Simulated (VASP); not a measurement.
# InAs (Cm) in VASP: single point with r2SCAN+D3(BJ)

Aim: the single point of InAs with r2SCAN+D3(BJ).

Everything below comes from runs of VASP 6.6.1. Logs are shortened: lines on timing, memory, paths and dates and some standing lists are left out, and cuts for length are marked.

## Step 1: The cell of the first run

Symmetry: Cm, No. 8, monoclinic system. The conventional cell has a = 7.414 Å, b = 4.304 Å, c = 4.268 Å, α = 90.00°, β = 124.81°, γ = 90.00°. Within 3.5 Å of In (site symmetry m) lie 4 As at 2.62 to 2.63 Å. Within 3.5 Å of As (site symmetry m) lie 4 In at 2.62 to 2.63 Å.

## Step 2: Single point, r2SCAN+D3(BJ)

Contents of POSCAR:

```
InAs
1.0
    0.0127971481      3.0179864341      3.0179864341
    3.0501427887     -0.0064599095      3.0372434918
    3.0501427887      3.0372434918     -0.0064599095
In As
1 1
Direct
    0.0014360623     -0.0007101371     -0.0007101371
    0.2485639377      0.2507101371      0.2507101371
```

Contents of INCAR.step1:

```
ALGO = Normal
EDIFF = 1E-5
ENCUT = 550
GGA = PE
GGA_COMPAT = F
ISMEAR = 0
LASPH = T
LCHARG = F
LREAL = F
LWAVE = T
NBANDS = 16
NELM = 120
PREC = Accurate
SIGMA = 0.01
```

Contents of INCAR.step2:

```
ALGO = Normal
EDIFF = 1E-6
ENCUT = 550
GGA_COMPAT = F
ISIF = 2
ISMEAR = 0
ISTART = 1
IVDW = 12
LASPH = T
LCHARG = F
LMIXTAU = T
LREAL = F
LWAVE = F
METAGGA = R2SCAN
NBANDS = 16
NELM = 120
PREC = Accurate
SIGMA = 0.01
VDW_A1 = 0.49484001
VDW_A2 = 5.73083694
VDW_S6 = 1.0
VDW_S8 = 0.78981345
```

Contents of KPOINTS:

```
k-points
0
Gamma
  6 6 6
```

Potentials or basis: VASP PAW PBE potentials, release 64 (In_d, As).

The run is started by

```sh
$ cat potpaw_PBE.64/In_d/POTCAR potpaw_PBE.64/As/POTCAR > POTCAR
$ cp INCAR.step1 INCAR
$ mpirun -np 1 vasp_std > vasp.out
$ cp INCAR.step2 INCAR
$ mpirun -np 1 vasp_std > vasp.out
```

OUTCAR:

```text
EDIFF = 1E-6
   ENCUT = 550
   ISIF = 2
   ISMEAR = 0
   ISTART = 1
   IVDW = 12
   LASPH = T
   LREAL = F
   METAGGA = R2SCAN
   NELM = 120
   PREC = Accurate
 IVDW          = 12

 ion  position               nearest neighbor table
   1  0.001  0.999  0.999-   2 2.62   2 2.63   2 2.63   2 2.63
   2  0.249  0.251  0.251-   1 2.62   1 2.63   1 2.63   1 2.63

  LATTYP: Found a base centered monoclinic cell.
 ALAT       =     7.4137844216
 B/A-ratio  =     0.5806004579
 C/A-ratio  =     0.5756974156
 COS(beta)  =    -0.5707943733

  Lattice vectors:

 A1 = (   3.0373456406,  -3.0244463436,   0.0192570577)
 A2 = (   3.0373456406,   0.0192570577,  -3.0244463436)
 A3 = (   0.0127971481,   3.0179864341,   3.0179864341)

Analysis of symmetry for initial positions (statically):
=====================================================================
 Subroutine PRICEL returns:
 Original cell was already a primitive cell.

 Routine SETGRP: Setting up the symmetry group for a
 base centered monoclinic supercell.

 Subroutine GETGRP returns: Found  2 space group operations
 (whereof  2 operations were pure point group operations)
 out of a pool of  4 trial point group operations.

The static configuration has the point symmetry C_1h.

Analysis of symmetry for dynamics (positions and initial velocities):
=====================================================================
 Subroutine PRICEL returns:
 Original cell was already a primitive cell.

 Routine SETGRP: Setting up the symmetry group for a
 base centered monoclinic supercell.

 Subroutine GETGRP returns: Found  2 space group operations
 (whereof  2 operations were pure point group operations)
 out of a pool of  4 trial point group operations.

The dynamic configuration has the point symmetry C_1h.

 Subroutine INISYM returns: Found  2 space group operations
 (whereof  2 operations are pure point group operations),
 and found     1 'primitive' translations

----------------------------------------------------------------------------------------

                                     Primitive cell

  volume of cell :      55.9183

  direct lattice vectors                    reciprocal lattice vectors
     0.012797148  3.017986434  3.017986434    -0.164969389  0.166023135  0.166023135
     3.050142789 -0.006459910  3.037243492     0.164272824 -0.164621845  0.163925280
     3.050142789  3.037243492 -0.006459910     0.164272824  0.163925280 -0.164621845

  length of vectors
     4.268096531  4.304446630  4.304446630     0.286953414  0.284530156  0.284530156

  position of ions in fractional coordinates (direct lattice)
     0.001436062  0.999289863  0.999289863
     0.248563938  0.250710137  0.250710137

  ion indices of the primitive-cell ions
   primitive index   ion index
                 1           1
                 2           2

----------------------------------------------------------------------------------------

 KPOINTS: k-points

Automatic generation of k-mesh.
 Grid dimensions read from file:
 generate k-points for:    6    6    6

 Generating k-lattice:

  Cartesian coordinates                     Fractional coordinates (reciprocal lattice)
    -0.027494898  0.027670522  0.027670522     0.166666667  0.000000000  0.000000000
     0.027378804 -0.027436974  0.027320880     0.000000000  0.166666667  0.000000000
     0.027378804  0.027320880 -0.027436974     0.000000000  0.000000000  0.166666667

  Length of vectors
     0.047825569  0.047421693  0.047421693

  Shift w.r.t. Gamma in fractional coordinates (k-lattice)
     0.000000000  0.000000000  0.000000000

 Subroutine IBZKPT returns following result:
 ===========================================

 Found     68 irreducible k-points:

 Following reciprocal coordinates:
            Coordinates               Weight
  0.000000  0.000000  0.000000      1.000000
  0.166667 -0.000000 -0.000000      2.000000
  0.333333 -0.000000 -0.000000      2.000000
  0.500000  0.000000  0.000000      1.000000
  0.000000  0.166667  0.000000      4.000000
  0.166667  0.166667  0.000000      4.000000
[... 16 lines left out ...]
  0.333333  0.166667  0.166667      2.000000
  0.500000  0.166667  0.166667      2.000000
 [... further k-points ...]
   k-points           NKPTS =     68   k-points in BZ     NKDIM =     68   number of bands    NBANDS=     16
   number of dos      NEDOS =    301   number of ions     NIONS =      2
   total plane-waves  NPLWV =  46656
   dimension x,y,z NGX =    36 NGY =   36 NGZ =   36
   dimension x,y,z NGXF=    72 NGYF=   72 NGZF=   72
   ions per type =               1   1
   NGX,Y,Z   is equivalent  to a cutoff of  14.02, 13.90, 13.90 a.u.
   NGXF,Y,Z  is equivalent  to a cutoff of  28.04, 27.81, 27.81 a.u.
 SYSTEM =  unknown system
   PREC   = accura    normal or accurate (medium, high low for compatibility)
   ISTART =      1    job   : 0-new  1-cont  2-samecut
   ICHARG =      0    charge: 1-file 2-atom 10-const
   ISPIN  =      1    spin polarized calculation?
   LNONCOLLINEAR =      F non collinear calculations
   LSORBIT =      F    spin-orbit coupling
   LASPH  =      T    aspherical Exc in radial PAW
   ENCUT  =  550.0 eV  40.42 Ry    6.36 a.u.   8.16  8.23  8.23*2*pi/ulx,y,z
   NELM   =    120;   NELMIN=  2; NELMDL=  0     # of ELM steps
   EDIFF  = 0.1E-05   stopping-criterion for ELM
   LREAL  =      F    real-space projection
   EDIFFG = 0.1E-04   stopping-criterion for IOM
   NSW    =      0    number of steps for IOM
   IBRION =     -1    ionic relax: 0-MD 1-quasi-New 2-CG
   NFREE  =      0    steps in history (QN), initial steepest desc. (CG)
   ISIF   =      2    stress and relaxation
   ISYM   =      2    0-nonsym 1-usesym 2-fastsym
   POTIM  = 0.5000    time-step for ionic-motion
   TEBEG  =    0.0;   TEEND  =   0.0 temperature during run
   PSTRESS=    0.0 pullay stress
   NELECT =      18.0000    total number of electrons
   NUPDOWN=      -1.0000    fix difference up-down
   EMIN   =  10.00;   EMAX   =-10.00  energy-range for DOS
   EFERMI =   0.00;   METHOD = LEGACY
   ISMEAR =     0;   SIGMA  =   0.01  broadening in eV -4-tet -1-fermi 0-gaus
   EFERMI_NEDOS =   21; number of points for ismear=-14 and -15
   IALGO  =     38    algorithm
   IMIX   =      4    mixing-type and parameters
     AMIX     =   0.40;   BMIX     =  1.00
     AMIX_MAG =   1.60;   BMIX_MAG =  1.00
  volume/ion in A,a.u.               =      27.96       188.68
  Fermi-wavevector in a.u.,A,eV,Ry     =   1.121969  2.120215 17.127224  1.258815
  Thomas-Fermi vector in A             =   2.258626
   LORBIT       =      0    0 simple, 1 ext, 2 COOP (PROOUT), +10 PAW based schemes
   METAGGA = R2SCAN    functional components
   LHFCALC =     F    Hartree Fock is set to
   AEXX    =    0.0000 exact exchange contribution
   IVDW    =    12    specifies the selected vdW correction
   LEPSILON=     F    determine dielectric tensor
   LRPA    =     F    only Hartree local field effects (RPA)
 non-spin polarized calculation
 Gauss-broadening in eV      SIGMA  =   0.01
  energy-cutoff  :      550.00
  volume of cell :       55.92
 maximum number of plane-waves:      1656
 NGX is ok and might be reduce to    36
   NGX = 17   NGY = 17   NGZ = 17

 number of electron      18.0000003 magnetization

 Free energy of the ion-electron system (eV)
  ---------------------------------------------------
  ext. energy  EPLUGINS =         0.00000000
  ---------------------------------------------------
  free energy    TOTEN  =       -38.04084003 eV

  energy without entropy =      -38.04084003  energy(sigma->0) =      -38.04084003

 E-fermi :   4.2960     XC(G=0):  -9.6015

 val. band max:        4.2059338002   @ k =   0.0000   0.0000   0.0000
 cond. band min:       4.3483884351   @ k =   0.0000   0.0000   0.0000
 fundamental gap:      0.1424546350
 Fermi energy:         4.2960095371

 k-point     1 :       0.0000    0.0000    0.0000
  band No.  band energies     occupation
      1     -10.6745      2.00000
      2     -10.6731      2.00000
      3     -10.6725      2.00000
      4     -10.5313      2.00000
      5     -10.5306      2.00000
      6      -8.0594      2.00000
[... 8 lines left out ...]
     15      14.2683      0.00000
     16      14.3425      0.00000

 k-point     2 :       0.1667   -0.0000   -0.0000
  band No.  band energies     occupation
      1     -10.7105      2.00000
      2     -10.6633      2.00000
      3     -10.6621      2.00000
      4     -10.5314      2.00000
      5     -10.5304      2.00000
      6      -7.7630      2.00000
[... 8 lines left out ...]
     15      13.2154      0.00000
     16      13.2819      0.00000

 k-point     3 :       0.3333   -0.0000   -0.0000
  band No.  band energies     occupation
      1     -10.7767      2.00000
      2     -10.6457      2.00000
      3     -10.6445      2.00000
      4     -10.5280      2.00000
      5     -10.5262      2.00000
      6      -7.0287      2.00000
[... 8 lines left out ...]
     15      13.7094      0.00000
     16      13.7632      0.00000

 k-point     4 :       0.5000    0.0000    0.0000
  band No.  band energies     occupation
      1     -10.8070      2.00000
      2     -10.6391      2.00000
      3     -10.6379      2.00000
      4     -10.5240      2.00000
      5     -10.5218      2.00000
      6      -6.5239      2.00000
[... 8 lines left out ...]
     15      15.4887      0.00000
     16      15.5801      0.00000

 k-point     5 :       0.0000    0.1667    0.0000
  band No.  band energies     occupation
      1     -10.7081      2.00000
      2     -10.6637      2.00000
      3     -10.6631      2.00000
      4     -10.5312      2.00000
      5     -10.5305      2.00000
      6      -7.7698      2.00000
[... 8 lines left out ...]
     15      13.2691      0.00000
     16      13.2968      0.00000

 k-point     6 :       0.1667    0.1667    0.0000
  band No.  band energies     occupation
      1     -10.7297      2.00000
      2     -10.6537      2.00000
      3     -10.6524      2.00000
      4     -10.5393      2.00000
      5     -10.5248      2.00000
      6      -7.6705      2.00000
[... 8 lines left out ...]
     15      14.1657      0.00000
     16      14.6006      0.00000

 k-point     7 :       0.3333    0.1667   -0.0000
  band No.  band energies     occupation
      1     -10.7830      2.00000
      2     -10.6376      2.00000
      3     -10.6332      2.00000
      4     -10.5434      2.00000
      5     -10.5197      2.00000
      6      -7.0737      2.00000
[... 8 lines left out ...]
     15      14.7254      0.00000
     16      14.8183      0.00000

 k-point     8 :       0.5000    0.1667   -0.0000
  band No.  band energies     occupation
      1     -10.8159      2.00000
      2     -10.6313      2.00000
      3     -10.6250      2.00000
      4     -10.5358      2.00000
      5     -10.5198      2.00000
      6      -6.4185      2.00000
[... 8 lines left out ...]
     15      15.2057      0.00000
     16      15.6621      0.00000

 k-point     9 :      -0.3333    0.1667    0.0000
  band No.  band energies     occupation
      1     -10.8036      2.00000
      2     -10.6336      2.00000
      3     -10.6320      2.00000
      4     -10.5299      2.00000
      5     -10.5271      2.00000
      6      -6.5992      2.00000
[... 8 lines left out ...]
     15      14.0795      0.00000
     16      15.4856      0.00000
[... 172 lines left out ...]
 k-point    19 :       0.3333    0.5000    0.0000
  band No.  band energies     occupation
      1     -10.8442      2.00000
      2     -10.6066      2.00000
      3     -10.5995      2.00000
      4     -10.5582      2.00000
      5     -10.5130      2.00000
      6      -6.1703      2.00000
[... 8 lines left out ...]
     15      15.8901      0.00000
     16      16.6080      0.00000

 k-point    20 :       0.5000    0.5000    0.0000
  band No.  band energies     occupation
      1     -10.8641      2.00000
      2     -10.5896      2.00000
      3     -10.5882      2.00000
      4     -10.5697      2.00000
      5     -10.5068      2.00000
      6      -5.9908      2.00000
[... 8 lines left out ...]
     15      16.1916      0.00000
     16      16.9081      0.00000

 k-point    21 :       0.0000    0.1667    0.1667
  band No.  band energies     occupation
      1     -10.7307      2.00000
      2     -10.6530      2.00000
      3     -10.6519      2.00000
      4     -10.5384      2.00000
      5     -10.5255      2.00000
      6      -7.6733      2.00000
[... 8 lines left out ...]
     15      14.1458      0.00000
     16      14.6520      0.00000

 k-point    22 :       0.1667    0.1667    0.1667
  band No.  band energies     occupation
      1     -10.7089      2.00000
      2     -10.6639      2.00000
      3     -10.6623      2.00000
      4     -10.5315      2.00000
      5     -10.5302      2.00000
      6      -7.7675      2.00000
[... 8 lines left out ...]
     15      13.2188      0.00000
     16      13.3095      0.00000

 k-point    23 :       0.3333    0.1667    0.1667
  band No.  band energies     occupation
      1     -10.7554      2.00000
      2     -10.6504      2.00000
      3     -10.6454      2.00000
      4     -10.5360      2.00000
      5     -10.5255      2.00000
      6      -7.3173      2.00000
[... 8 lines left out ...]
     15      13.9043      0.00000
     16      14.8286      0.00000

 k-point    24 :       0.5000    0.1667    0.1667
  band No.  band energies     occupation
      1     -10.8041      2.00000
      2     -10.6343      2.00000
      3     -10.6311      2.00000
      4     -10.5311      2.00000
      5     -10.5258      2.00000
      6      -6.5943      2.00000
[... 8 lines left out ...]
     15      14.1018      0.00000
     16      15.5585      0.00000

 [... further k-points ...]

------------------------ aborting loop because EDIFF is reached ----------------------------------------

 Edisp (eV)   -0.30379

 E8    (eV) :    -0.1119

  FORCE on cell =-STRESS in cart. coord.  units (eV):
  Direction    XX          YY          ZZ          XY          YZ          ZX
  --------------------------------------------------------------------------------------
  -------------------------------------------------------------------------------------
  Total       0.05053     0.10832     0.10832    -0.05559     0.11559    -0.05559
  in kB       1.44786     3.10373     3.10373    -1.59267     3.31203    -1.59267
  external pressure =        2.55 kB  Pullay stress =        0.00 kB

 VOLUME and BASIS-vectors are now :
 -----------------------------------------------------------------------------
  energy-cutoff  :      550.00
  volume of cell :       55.92
      direct lattice vectors                 reciprocal lattice vectors
     0.012797148  3.017986434  3.017986434    -0.164969389  0.166023135  0.166023135
     3.050142789 -0.006459910  3.037243492     0.164272824 -0.164621845  0.163925280
     3.050142789  3.037243492 -0.006459910     0.164272824  0.163925280 -0.164621845

 POSITION                                       TOTAL-FORCE (eV/Angst)
 -----------------------------------------------------------------------------------
      6.09597      3.03297      3.03297        -0.000026     -0.000141     -0.000141
      1.53258      1.51001      1.51001         0.000026      0.000141      0.000141
 -----------------------------------------------------------------------------------
    total drift:                                0.000058     -0.000043     -0.000043

  FREE ENERGIE OF THE ION-ELECTRON SYSTEM (eV)
  ---------------------------------------------------
  free  energy   TOTEN  =       -38.3446331568 eV

  energy  without entropy=      -38.3446331568  energy(sigma->0) =      -38.34463316
```

Run time: 4.2 min. Hardware: 1 thread of Intel Xeon (Emerald Rapids), shared host; peak memory 0.27 GiB.

Results:

```yaml
Free_energy: -38.3446 eV
Pressure: 0.3 GPa
Band_gap_on_the_k_mesh: 0.14 eV
Dispersion_energy_per_atom: -0.152 eV
```

Levels at points of the mesh, in eV from the valence-band top:
| k point | band 6 | band 7 | band 8 | band 9 | band 10 | band 11 | band 12 | band 13 |
| --- | --- | --- | --- | --- | --- | --- | --- | --- |
| (0.00, 0.00, 0.00) | -12.27 | -0.06 | -0.06 | 0.00 | 0.14 | 4.18 | 4.21 | 4.28 |
| (0.50, 0.00, 0.00) | -10.73 | -5.84 | -1.08 | -1.07 | 1.17 | 4.94 | 4.96 | 7.20 |
| (0.00, 0.50, 0.00) | -10.77 | -5.88 | -1.06 | -0.99 | 1.29 | 5.00 | 5.03 | 7.24 |
| (0.50, 0.50, 0.00) | -10.20 | -5.92 | -2.43 | -2.38 | 1.79 | 2.30 | 9.67 | 9.81 |
| (0.00, 0.50, 0.50) | -10.21 | -5.95 | -2.43 | -2.34 | 1.80 | 2.34 | 9.66 | 9.83 |
| (0.50, 0.50, 0.50) | -10.76 | -5.86 | -1.05 | -1.03 | 1.25 | 4.99 | 5.00 | 7.23 |

Caveat: semilocal functionals underestimate gaps, and a narrow one can read as zero; the PAW data sets were made with another functional, which shifts forces and pressure a little; spin-orbit coupling is left out, which moves the levels of the heavy elements.
